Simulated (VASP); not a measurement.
# Ga16CN16 (a cell with a defect) in VASP: single point with PBE

Aim: the single point of Ga16CN16 (a cell with a defect) with PBE.

Everything below comes from runs of VASP 6.6.1. Logs are shortened: lines on timing, memory, paths and dates and some standing lists are left out, and cuts for length are marked.

## Step 1: The cell of the first run

The cell holds a defect, 33 atoms: a = 6.437 Å, b = 6.437 Å, c = 10.487 Å, α = 90.00°, β = 90.00°, γ = 120.00°.

## Step 2: Single point, PBE

INCAR reads:

```
PREC = Accurate
ENCUT = 520
EDIFF = 1E-6
ISMEAR = -1
SIGMA = 0.01
LREAL = Auto
LASPH = T
NELM = 120
ALGO = Normal
ISIF = 2
LWAVE = F
LCHARG = F
GGA = PE
NBANDS = 168
GGA_COMPAT = F
```

KPOINTS reads:

```
Automatic mesh
0
Gamma
  2 2 2
  0.5 0.5 0.5
```

POSCAR reads:

```
Ga16CN16
1.0
    6.4372426918      0.0000000000      0.0000000000
   -3.2186213459      5.5748157015      0.0000000000
    0.0000000000      0.0000000000     10.4870679887
Ga N C
16 16 1
Direct
    0.3351645858      0.2079959417      0.2458882778
    0.1570420927      0.3336968709      0.5002848600
    0.3301397000      0.1686513019      0.7402908024
    0.1639692492      0.3407939707      0.9890375816
    0.3425021778      0.6412055715      0.2590906707
    0.1601591251      0.8360435522      0.4778016716
    0.3312208525      0.6712961556      0.7395780349
    0.1708688231      0.8425567886      0.9806608481
    0.8268506658      0.1725643159      0.2447751224
    0.6564888448      0.3335138032      0.4993876129
    0.8304906547      0.1710851550      0.7479048570
    0.6623563665      0.3423391936      0.9906793252
    0.7926100341      0.6487229463      0.2604365558
    0.6644249294      0.8448342273      0.5030410155
    0.8356093976      0.6725687474      0.7405316015
    0.6628039848      0.8366940353      0.9920268816
    0.3289588180      0.1797420551      0.4326592004
    0.1527683597      0.3443766958      0.1764811512
    0.3333227264      0.1794421947      0.9258376627
    0.1607196510      0.3349366791      0.6852439276
    0.3386010046      0.6647429690      0.4443358363
    0.1321998731      0.7603549750      0.2614229888
    0.3341706686      0.6708383160      0.9270336856
    0.1659113806      0.8380206356      0.6763088536
    0.8273155710      0.1728059716      0.4334544742
    0.6633113180      0.3404135481      0.1803117675
    0.8281812245      0.1717734404      0.9354141342
    0.6648997946      0.3363147892      0.6845796103
    0.8117427324      0.6651648908      0.4444644847
    0.6618627082      0.8361242753      0.1842543286
    0.8320690957      0.6742514040      0.9291963074
    0.6676808895      0.8415431161      0.6874970812
    0.1887243453     -0.0930680744      0.1636666274
```

Potentials or basis: VASP PAW PBE potentials, release 64 (Ga_d, N, C).

The run is started by

```sh
$ cat potpaw_PBE.64/Ga_d/POTCAR potpaw_PBE.64/N/POTCAR potpaw_PBE.64/C/POTCAR > POTCAR
$ mpirun -np 1 vasp_std > vasp.out
```

OUTCAR:

```text
PREC = Accurate
   ENCUT = 520
   EDIFF = 1E-6
   ISMEAR = -1
   LREAL = Auto
   LASPH = T
   NELM = 120
   ISIF = 2
   GGA = PE

 ion  position               nearest neighbor table
   1  0.335  0.208  0.246-  33 1.89  18 1.93  26 1.96  17 1.97   5 2.77  13 2.90
   2  0.157  0.334  0.500-  21 1.94  20 1.94  17 1.95  25 1.97
   3  0.330  0.169  0.740-  19 1.95  28 1.96  20 1.96  24 1.96
   4  0.164  0.341  0.989-  23 1.95  27 1.95  19 1.96  18 1.97
   5  0.343  0.641  0.259-  22 1.86  18 1.89  21 1.95  30 1.96   1 2.77  13 2.87
   6  0.160  0.836  0.478-  29 1.97  17 1.97  21 1.98  24 2.08  22 2.31
   7  0.331  0.671  0.740-  32 1.95  20 1.96  23 1.97  24 1.97
   8  0.171  0.843  0.981-  23 1.95  33 1.95  31 1.96  19 1.96
   9  0.827  0.173  0.245-  18 1.95  26 1.97  25 1.98  30 1.98
  10  0.656  0.334  0.499-  29 1.94  28 1.94  17 1.96  25 1.97
  11  0.830  0.171  0.748-  32 1.94  20 1.95  28 1.96  27 1.97
  12  0.662  0.342  0.991-  19 1.96  31 1.96  27 1.96  26 1.99
  13  0.793  0.649  0.260-  26 1.92  22 1.93  29 1.93  30 1.95  33 2.46   5 2.87   1 2.90
  14  0.664  0.845  0.503-  21 1.92  29 1.93  32 1.93  25 1.97
  15  0.836  0.673  0.741-  32 1.96  24 1.96  28 1.96  31 1.98
  16  0.663  0.837  0.992-  23 1.95  27 1.96  31 1.96  30 2.02
  17  0.329  0.180  0.433-   2 1.95  10 1.96   1 1.97   6 1.97
  18  0.153  0.344  0.176-   5 1.89   1 1.93   9 1.95   4 1.97
  19  0.333  0.179  0.926-   3 1.95  12 1.96   4 1.96   8 1.96
[... 12 lines left out ...]
  32  0.668  0.842  0.687-  14 1.93  11 1.94   7 1.95  15 1.96
  33  0.189  0.907  0.164-  22 1.32   1 1.89   8 1.95  13 2.46

  LATTYP: Found a hexagonal cell.
 ALAT       =     6.4372426918
 C/A-ratio  =     1.6291242215

  Lattice vectors:

 A1 = (   6.4372426918,   0.0000000000,   0.0000000000)
 A2 = (  -3.2186213459,   5.5748157015,   0.0000000000)
 A3 = (   0.0000000000,   0.0000000000,  10.4870679887)

Analysis of symmetry for initial positions (statically):
=====================================================================
 Subroutine PRICEL returns:
 Original cell was already a primitive cell.

 Routine SETGRP: Setting up the symmetry group for a
 hexagonal supercell.

 Subroutine GETGRP returns: Found  1 space group operations
 (whereof  1 operations were pure point group operations)
 out of a pool of 24 trial point group operations.

The static configuration has the point symmetry C_1 .

Analysis of symmetry for dynamics (positions and initial velocities):
=====================================================================
 Subroutine PRICEL returns:
[... 163 lines left out ...]
   NFREE  =      0    steps in history (QN), initial steepest desc. (CG)
   ISIF   =      2    stress and relaxation
   ISYM   =      2    0-nonsym 1-usesym 2-fastsym
   POTIM  = 0.5000    time-step for ionic-motion
   TEBEG  =    0.0;   TEEND  =   0.0 temperature during run
   PSTRESS=    0.0 pullay stress
   NELECT =     292.0000    total number of electrons
   NUPDOWN=      -1.0000    fix difference up-down
   EMIN   =  10.00;   EMAX   =-10.00  energy-range for DOS
   EFERMI =   0.00;   METHOD = LEGACY
   ISMEAR =    -1;   SIGMA  =   0.01  broadening in eV -4-tet -1-fermi 0-gaus
   EFERMI_NEDOS =   21; number of points for ismear=-14 and -15
   IALGO  =     38    algorithm
   IMIX   =      4    mixing-type and parameters
     AMIX     =   0.40;   BMIX     =  1.00
     AMIX_MAG =   1.60;   BMIX_MAG =  1.00
  volume/ion in A,a.u.               =      11.40        76.96
  Fermi-wavevector in a.u.,A,eV,Ry     =   1.504323  2.842757 30.789797  2.262986
  Thomas-Fermi vector in A             =   2.615317
   LORBIT       =      0    0 simple, 1 ext, 2 COOP (PROOUT), +10 PAW based schemes
   GGA     = PE    functional components
   LHFCALC =     F    Hartree Fock is set to
   AEXX    =    0.0000 exact exchange contribution
   IVDW    =     0    specifies the selected vdW correction
   LEPSILON=     F    determine dielectric tensor
   LRPA    =     F    only Hartree local field effects (RPA)
 non-spin polarized calculation
  energy-cutoff  :      520.00
  volume of cell :      376.34
 maximum number of plane-waves:     10144
   NGX = 23   NGY = 23   NGZ = 39

 number of electron     292.0000026 magnetization

 Free energy of the ion-electron system (eV)
  ---------------------------------------------------
  ext. energy  EPLUGINS =         0.00000000
  ---------------------------------------------------
  free energy    TOTEN  =      -197.75843379 eV

  energy without entropy =     -197.75839914  energy(sigma->0) =     -197.75841647

 E-fermi :   7.1111     XC(G=0): -11.6140

 val. band max:        7.0384851923   @ k =   0.2500   0.5000   0.2500
 cond. band min:       7.1778221008   @ k =   0.2500  -0.2500   0.2500
 fundamental gap:      0.1393369085
 Fermi energy:         7.1110901388

 k-point     1 :       0.2500    0.2500    0.2500
  band No.  band energies     occupation
      1     -12.4762      2.00000
      2     -10.2959      2.00000
      3     -10.1500      2.00000
      4     -10.0570      2.00000
      5      -9.9566      2.00000
      6      -9.9017      2.00000
[... 1921 lines left out ...]
    157      10.5646      0.00000
    158      10.5945      0.00000
 [bands above 158 left out]

------------------------ aborting loop because EDIFF is reached ----------------------------------------

  FORCE on cell =-STRESS in cart. coord.  units (eV):
  Direction    XX          YY          ZZ          XY          YZ          ZX
  --------------------------------------------------------------------------------------
  -------------------------------------------------------------------------------------
  Total       15.1223770     20.7589809     13.0550911     -2.3803813     -1.0742228     -0.1862075
  in kB       64.3792869     88.3755503     55.5783960    -10.1338070     -4.5732027     -0.7927264
  external PRESSURE =      69.4444110 kB  Pullay stress =       0.0000000 kB

 VOLUME and BASIS-vectors are now :
 -----------------------------------------------------------------------------
  energy-cutoff  :      520.00
  volume of cell :      376.34
      direct lattice vectors                 reciprocal lattice vectors
     6.437242692  0.000000000  0.000000000     0.155346015  0.089689064  0.000000000
    -3.218621346  5.574815702  0.000000000     0.000000000  0.179378127  0.000000000
     0.000000000  0.000000000 10.487067989     0.000000000  0.000000000  0.095355537

 POSITION                                       TOTAL-FORCE (eV/Angst)
 -----------------------------------------------------------------------------------
      1.48808      1.15954      2.57865         0.354537      0.117266     -0.016325
     -0.06313      1.86030      5.24652         0.086918      0.050832      0.059793
      1.58236      0.94020      7.76348        -0.037833      0.065419      0.058722
     -0.04138      1.89986     10.37210         0.055388     -0.077995      0.061470
      0.14097      3.57460      2.71710         0.197620      0.083319      0.139785
     -1.65992      4.66079      5.01074         0.117267     -0.028725      0.028539
[... 25 lines left out ...]
      1.58942      4.69145      7.20983        -0.021013      0.005152     -0.043309
     -1.70421      5.05598      1.71638         0.275297     -0.165149      0.163558
 -----------------------------------------------------------------------------------
    total drift:                                0.008911      0.004858      0.007471

  FREE ENERGIE OF THE ION-ELECTRON SYSTEM (eV)
  ---------------------------------------------------
  free  energy   TOTEN  =      -197.7584337941 eV

  energy  without entropy=     -197.7583991413  energy(sigma->0) =     -197.75841647
```

OSZICAR:

```text
N       E                     dE             d eps       ncg     rms          rms(c)
DAV:   1     0.520485766957E+04    0.52049E+04   -0.10998E+05  4272   0.323E+03
DAV:   2     0.120990718658E+04   -0.39950E+04   -0.37925E+04  4032   0.968E+02
DAV:   3    -0.308213641363E+02   -0.12407E+04   -0.11760E+04  4776   0.328E+02
[... 11 lines left out ...]
DAV:  15    -0.197758395143E+03   -0.94400E-04   -0.10333E-03  6152   0.251E-01    0.255E-02
DAV:  16    -0.197758427247E+03   -0.32104E-04   -0.42341E-04  5136   0.150E-01    0.193E-02
DAV:  17    -0.197758428849E+03   -0.16023E-05   -0.93503E-05  5648   0.150E-01    0.830E-03
DAV:  18    -0.197758433201E+03   -0.43518E-05   -0.63998E-05  6656   0.484E-02    0.345E-03
DAV:  19    -0.197758433794E+03   -0.59336E-06   -0.89162E-06  4152   0.190E-02
   1 F= -.19775843E+03 E0= -.19775842E+03  d E =-.346527E-04
```

stdout:

```text
POSCAR found type information on POSCAR GaN C
 POSCAR found :  3 types and      33 ions
 scaLAPACK will be used
 LDA part: xc-table for (Slater+PW92), standard interpolation
 POSCAR, INCAR and KPOINTS ok, starting setup
 FFT: planning ... GRIDC
 FFT: planning ... GRID_SOFT
 FFT: planning ... GRID
 WAVECAR not read
 entering main loop
```

It took 55 min on 1 thread of AMD EPYC 7R13, shared host; peak memory 0.71 GiB.

Results:

```yaml
Free_energy: -197.7584 eV
Pressure: 6.9 GPa
Largest_force: 0.727 eV/Å
Band_gap_on_the_k_mesh: 0.14 eV
```

Forces on the atoms (eV/Å):
```
Ga   0.355  0.117 -0.016
Ga   0.087  0.051  0.060
Ga  -0.038  0.065  0.059
Ga   0.055 -0.078  0.061
Ga   0.198  0.083  0.140
Ga   0.117 -0.029  0.029
Ga  -0.045  0.036  0.016
Ga  -0.177 -0.044 -0.031
Ga  -0.184  0.130  0.083
Ga   0.017  0.002 -0.001
Ga  -0.058  0.033  0.024
Ga   0.037  0.023  0.117
Ga   0.030 -0.250 -0.066
Ga   0.033 -0.077  0.054
Ga  -0.089  0.004  0.075
Ga   0.134 -0.017  0.061
N    0.009 -0.050 -0.088
N    0.037 -0.024 -0.063
N    0.037  0.022 -0.085
N   -0.039  0.005 -0.047
N    0.080 -0.090  0.029
N   -0.672  0.255 -0.107
N   -0.049  0.036  0.012
N   -0.010 -0.001 -0.087
N   -0.019 -0.004 -0.096
N   -0.089  0.112  0.017
N   -0.017  0.008 -0.004
N    0.029 -0.017 -0.031
N    0.012 -0.017 -0.072
N   -0.015 -0.064 -0.052
N   -0.018 -0.060 -0.111
N   -0.021  0.005 -0.043
C    0.275 -0.165  0.164
```

Caveat: the k points lie up to 0.56 Å⁻¹ apart.
